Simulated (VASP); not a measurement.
# BaAlSiH (Cm) in VASP: notebook, part 2 of 2

VASP 6.6.1. Earlier steps stand in the parts before.

## 3. Single point, LDA (all Al atoms moved -0.200 Å, as atom 2 along Cartesian [0 1 0])

Contents of INCAR:

```
SYSTEM = BaAlSiH
PREC = Accurate
ENCUT = 520
EDIFF = 1E-6
ISMEAR = 0
SIGMA = 0.05
LREAL = .False.
LASPH = .True.
NELM = 100
ALGO = Normal
ISIF = 2
LWAVE = .False.
LCHARG = .True.
GGA = CA
LELF = .True.
LVHAR = .True.
NBANDS = 17
```

Contents of KPOINTS:

```
Automatic mesh
0
Gamma
  9 9 6
  0 0 0
```

Contents of POSCAR:

```
BaAlSiH
1.0
    4.3342275204      0.0000000000      0.0000000000
   -2.1671137602      3.7535511384      0.0000000000
    0.0000000000      0.0000000000      5.2625520000
Ba Al Si H
1 1 1 1
Direct
    1.0000000000      0.0000000000      0.0004360000
    0.6400252286      0.2800504573      0.4652480000
    0.3333333333      0.6666666667      0.5423070000
    0.6666666667      0.3333333333      0.1349100000
```

Potentials or basis: VASP PAW LDA potentials, release 64 (Ba_sv, Al, Si, H).

Started as:

```
$ cat potpaw_LDA.64/Ba_sv/POTCAR potpaw_LDA.64/Al/POTCAR potpaw_LDA.64/Si/POTCAR potpaw_LDA.64/H/POTCAR > POTCAR
$ mpirun -np 1 vasp_std > vasp.out
```

OUTCAR:

```text
SYSTEM = BaAlSiH
   PREC = Accurate
   ENCUT = 520
   EDIFF = 1E-6
   ISMEAR = 0
   LREAL = .False.
   LASPH = .True.
   NELM = 100
   ISIF = 2
   GGA = CA

 ion  position               nearest neighbor table
   1  0.000  0.000  0.000-   4 2.60   4 2.60   4 2.60   2 3.43   2 3.43   3 3.47   3 3.47   3 3.47
                             2 3.65   2 3.71   2 3.71   3 3.79   3 3.79   3 3.79   2 3.90
   2  0.640  0.280  0.465-   4 1.75   3 2.34   3 2.64   3 2.64   1 3.43   1 3.43   1 3.65   1 3.71
                             1 3.71   1 3.90
   3  0.333  0.667  0.542-   2 2.34   2 2.64   2 2.64   1 3.47   1 3.47   1 3.47   1 3.79   1 3.79
                             1 3.79
   4  0.667  0.333  0.135-   2 1.75   1 2.60   1 2.60   1 2.60

  LATTYP: Found a hexagonal cell.
 ALAT       =     4.3342275204
 C/A-ratio  =     1.2141845289

  Lattice vectors:

 A1 = (   4.3342275204,   0.0000000000,   0.0000000000)
 A2 = (  -2.1671137602,   3.7535511384,   0.0000000000)
 A3 = (   0.0000000000,   0.0000000000,   5.2625520000)

Analysis of symmetry for initial positions (statically):
=====================================================================
 Subroutine PRICEL returns:
 Original cell was already a primitive cell.

 Routine SETGRP: Setting up the symmetry group for a
 hexagonal supercell.

 Subroutine GETGRP returns: Found  2 space group operations
 (whereof  2 operations were pure point group operations)
 out of a pool of 24 trial point group operations.

The static configuration has the point symmetry C_1h.

Analysis of symmetry for dynamics (positions and initial velocities):
=====================================================================
 Subroutine PRICEL returns:
 Original cell was already a primitive cell.

 Routine SETGRP: Setting up the symmetry group for a
 hexagonal supercell.

 Subroutine GETGRP returns: Found  2 space group operations
 (whereof  2 operations were pure point group operations)
 out of a pool of 24 trial point group operations.

The dynamic configuration has the point symmetry C_1h.

 Subroutine INISYM returns: Found  2 space group operations
 (whereof  2 operations are pure point group operations),
 and found     1 'primitive' translations

----------------------------------------------------------------------------------------

                                     Primitive cell

  volume of cell :      85.6151

  direct lattice vectors                    reciprocal lattice vectors
     4.334227520  0.000000000  0.000000000     0.230721621  0.133207190  0.000000000
    -2.167113760  3.753551138  0.000000000     0.000000000  0.266414380  0.000000000
     0.000000000  0.000000000  5.262552000     0.000000000  0.000000000  0.190021875

  length of vectors
     4.334227520  4.334227520  5.262552000     0.266414380  0.266414380  0.190021875

  position of ions in fractional coordinates (direct lattice)
     0.000000000  0.000000000  0.000436000
     0.640025229  0.280050457  0.465248000
     0.333333333  0.666666667  0.542307000
     0.666666667  0.333333333  0.134910000

  ion indices of the primitive-cell ions
   primitive index   ion index
                 1           1
                 2           2
                 3           3
                 4           4

[... 31 lines left out ...]
  0.222222  0.000000  0.000000      4.000000
  0.000000  0.222222  0.000000      2.000000
  0.333333  0.000000  0.000000      4.000000
[... 16 lines left out ...]
 -0.222222 -0.444444  0.000000      4.000000
  0.444444  0.333333  0.000000      4.000000
 [... further k-points ...]
   k-points           NKPTS =    140   k-points in BZ     NKDIM =    140   number of bands    NBANDS=     17
   number of dos      NEDOS =    301   number of ions     NIONS =      4
   total plane-waves  NPLWV =  40960
   dimension x,y,z NGX =    32 NGY =   32 NGZ =   40
   dimension x,y,z NGXF=    64 NGYF=   64 NGZF=   80
   ions per type =               1   1   1   1
   NGX,Y,Z   is equivalent  to a cutoff of  12.27, 12.27, 12.64 a.u.
   NGXF,Y,Z  is equivalent  to a cutoff of  24.55, 24.55, 25.27 a.u.
 SYSTEM =  BaAlSiH
   PREC   = accura    normal or accurate (medium, high low for compatibility)
   ISTART =      0    job   : 0-new  1-cont  2-samecut
   ICHARG =      2    charge: 1-file 2-atom 10-const
   ISPIN  =      1    spin polarized calculation?
   LNONCOLLINEAR =      F non collinear calculations
   LSORBIT =      F    spin-orbit coupling
   LASPH  =      T    aspherical Exc in radial PAW
   ENCUT  =  520.0 eV  38.22 Ry    6.18 a.u.   8.06  8.06  9.78*2*pi/ulx,y,z
   NELM   =    100;   NELMIN=  2; NELMDL= -5     # of ELM steps
   EDIFF  = 0.1E-05   stopping-criterion for ELM
   LREAL  =      F    real-space projection
   EDIFFG = 0.1E-04   stopping-criterion for IOM
   NSW    =      0    number of steps for IOM
   IBRION =     -1    ionic relax: 0-MD 1-quasi-New 2-CG
   NFREE  =      0    steps in history (QN), initial steepest desc. (CG)
   ISIF   =      2    stress and relaxation
   ISYM   =      2    0-nonsym 1-usesym 2-fastsym
   POTIM  = 0.5000    time-step for ionic-motion
   TEBEG  =    0.0;   TEEND  =   0.0 temperature during run
   PSTRESS=    0.0 pullay stress
   NELECT =      18.0000    total number of electrons
   NUPDOWN=      -1.0000    fix difference up-down
   EMIN   =  10.00;   EMAX   =-10.00  energy-range for DOS
   EFERMI =   0.00;   METHOD = LEGACY
   ISMEAR =     0;   SIGMA  =   0.05  broadening in eV -4-tet -1-fermi 0-gaus
   EFERMI_NEDOS =   21; number of points for ismear=-14 and -15
   IALGO  =     38    algorithm
   IMIX   =      4    mixing-type and parameters
     AMIX     =   0.40;   BMIX     =  1.00
     AMIX_MAG =   1.60;   BMIX_MAG =  1.00
  volume/ion in A,a.u.               =      21.40       144.44
  Fermi-wavevector in a.u.,A,eV,Ry     =   0.973454  1.839562 12.893058  0.947613
  Thomas-Fermi vector in A             =   2.103835
   LORBIT       =      0    0 simple, 1 ext, 2 COOP (PROOUT), +10 PAW based schemes
   GGA     = CA    functional components
   LHFCALC =     F    Hartree Fock is set to
   AEXX    =    0.0000 exact exchange contribution
   IVDW    =     0    specifies the selected vdW correction
   LEPSILON=     F    determine dielectric tensor
   LRPA    =     F    only Hartree local field effects (RPA)
 non-spin polarized calculation
 Gauss-broadening in eV      SIGMA  =   0.05
  energy-cutoff  :      520.00
  volume of cell :       85.62
 maximum number of plane-waves:      2319
   NGX = 17   NGY = 17   NGZ = 19

 number of electron      18.0000002 magnetization

 Free energy of the ion-electron system (eV)
  ---------------------------------------------------
  ext. energy  EPLUGINS =         0.00000000
  ---------------------------------------------------
  free energy    TOTEN  =       -17.61640900 eV

  energy without entropy =      -17.61640876  energy(sigma->0) =      -17.61640888

 E-fermi :   3.9351     XC(G=0):  -9.3434

 val. band max:        3.8106825120   @ k =   0.0000   0.0000   0.5000
 cond. band min:       4.0720006423   @ k =  -0.4444  -0.0000   0.1667
 fundamental gap:      0.2613181303
 Fermi energy:         3.9351162972

 k-point     1 :       0.0000    0.0000    0.0000
  band No.  band energies     occupation
      1     -23.7885      2.00000
      2      -9.1952      2.00000
      3      -8.8321      2.00000
      4      -8.8141      2.00000
      5      -5.2330      2.00000
      6      -0.5139      2.00000
[... 457 lines left out ...]
      4      -9.0426      2.00000
      5      -3.3224      2.00000
      6      -1.8186      2.00000
[... 9 lines left out ...]
     16      10.1148      0.00000
     17      10.7187      0.00000

 [... further k-points ...]

------------------------ aborting loop because EDIFF is reached ----------------------------------------

  FORCE on cell =-STRESS in cart. coord.  units (eV):
  Direction    XX          YY          ZZ          XY          YZ          ZX
  --------------------------------------------------------------------------------------
  -------------------------------------------------------------------------------------
  Total       -1.6872034     -0.6095686     -1.6657835      0.0000000     -0.3083109      0.0000000
  in kB      -31.5738522    -11.4072966    -31.1730060      0.0000000     -5.7696436      0.0000000
  external PRESSURE =     -24.7180516 kB  Pullay stress =       0.0000000 kB

 VOLUME and BASIS-vectors are now :
 -----------------------------------------------------------------------------
  energy-cutoff  :      520.00
  volume of cell :       85.62
      direct lattice vectors                 reciprocal lattice vectors
     4.334227520  0.000000000  0.000000000     0.230721621  0.133207190  0.000000000
    -2.167113760  3.753551138  0.000000000     0.000000000  0.266414380  0.000000000
     0.000000000  0.000000000  5.262552000     0.000000000  0.000000000  0.190021875

 POSITION                                       TOTAL-FORCE (eV/Angst)
 -----------------------------------------------------------------------------------
      0.00000      0.00000      0.00229        -0.000000     -0.186979      0.008077
      2.16711      1.05118      2.44839        -0.000000      1.798937     -0.100872
     -0.00000      2.50237      2.85392        -0.000000     -1.567396      0.115059
      2.16711      1.25118      0.70997         0.000000     -0.044562     -0.022263
 -----------------------------------------------------------------------------------
    total drift:                                0.000000     -0.000020     -0.000177

  FREE ENERGIE OF THE ION-ELECTRON SYSTEM (eV)
  ---------------------------------------------------
  free  energy   TOTEN  =       -17.6164090044 eV

  energy  without entropy=      -17.6164087568  energy(sigma->0) =      -17.61640888
```

OSZICAR:

```text
N       E                     dE             d eps       ncg     rms          rms(c)
DAV:   1     0.636514831038E+02    0.63651E+02   -0.73048E+03  4760   0.898E+02
DAV:   2    -0.137902539423E+02   -0.77442E+02   -0.73571E+02  6331   0.150E+02
DAV:   3    -0.181600753584E+02   -0.43698E+01   -0.43496E+01  6730   0.347E+01
DAV:   4    -0.182689631464E+02   -0.10889E+00   -0.10885E+00  6742   0.534E+00
DAV:   5    -0.182708259277E+02   -0.18628E-02   -0.18627E-02  7034   0.566E-01    0.598E+00
DAV:   6    -0.177455434752E+02    0.52528E+00   -0.46971E-01  6130   0.323E+00    0.350E+00
DAV:   7    -0.176176247588E+02    0.12792E+00   -0.50132E-01  6124   0.330E+00    0.777E-01
DAV:   8    -0.176166769547E+02    0.94780E-03   -0.53418E-02  5413   0.120E+00    0.278E-01
DAV:   9    -0.176164239747E+02    0.25298E-03   -0.16625E-03  6101   0.216E-01    0.944E-02
DAV:  10    -0.176164051021E+02    0.18873E-04   -0.19907E-04  6223   0.691E-02    0.407E-02
DAV:  11    -0.176164102834E+02   -0.51813E-05   -0.21592E-05  5767   0.237E-02    0.109E-02
DAV:  12    -0.176164090614E+02    0.12220E-05   -0.68397E-06  6192   0.126E-02    0.220E-03
DAV:  13    -0.176164090044E+02    0.56966E-07   -0.89689E-07  3566   0.535E-03
   1 F= -.17616409E+02 E0= -.17616409E+02  d E =-.247630E-06
```

stdout:

```text
POSCAR found type information on POSCAR BaAlSiH
 POSCAR found :  4 types and       4 ions
 scaLAPACK will be used
 LDA part: xc-table for (Slater(with rela. corr.)+CA(PZ))
 , standard interpolation
 POSCAR, INCAR and KPOINTS ok, starting setup
 FFT: planning ... GRIDC
 FFT: planning ... GRID_SOFT
 FFT: planning ... GRID
 WAVECAR not read
 entering main loop
```

Wall time 2.5 min (1 thread of Intel Xeon Platinum 8488C (Sapphire Rapids), shared host); peak memory 0.35 GiB.

Results:

```yaml
Free_energy: -17.6164 eV
Pressure: -2.5 GPa
Largest_force: 1.802 eV/Å
Band_gap_on_the_k_mesh: 0.26 eV (least direct gap 1.13 eV)
```

Forces on the atoms (eV/Å):
```
Ba   0.000 -0.187  0.008
Al   0.000  1.799 -0.101
Si   0.000 -1.567  0.115
H    0.000 -0.045 -0.022
```

Stress tensor (GPa, compression positive):
```
-3.16  0.00  0.00
 0.00 -1.14 -0.58
 0.00 -0.58 -3.12
```

Levels at points of the mesh, in eV from the valence-band top:
```csv
k point,band 5,band 6,band 7,band 8,band 9,band 10,band 11,band 12,band 13,band 14
"(0.00, 0.00, 0.00)",-9.04,-4.32,-1.22,-1.06,-0.42,0.92,2.41,3.01,3.71,3.90
"(0.00, 0.00, 0.50)",-8.21,-5.40,-0.89,-0.29,0.00,1.18,1.33,1.73,2.20,2.24
```

Caveat: the cell differs from its parent crystal (all Al atoms moved -0.200 Å, as atom 2 along Cartesian [0 1 0]); spin-orbit coupling is left out, which moves the levels of the heavy elements; forces of over 1 eV/Å act on the atoms, so gaps and moduli don't describe the material at rest.
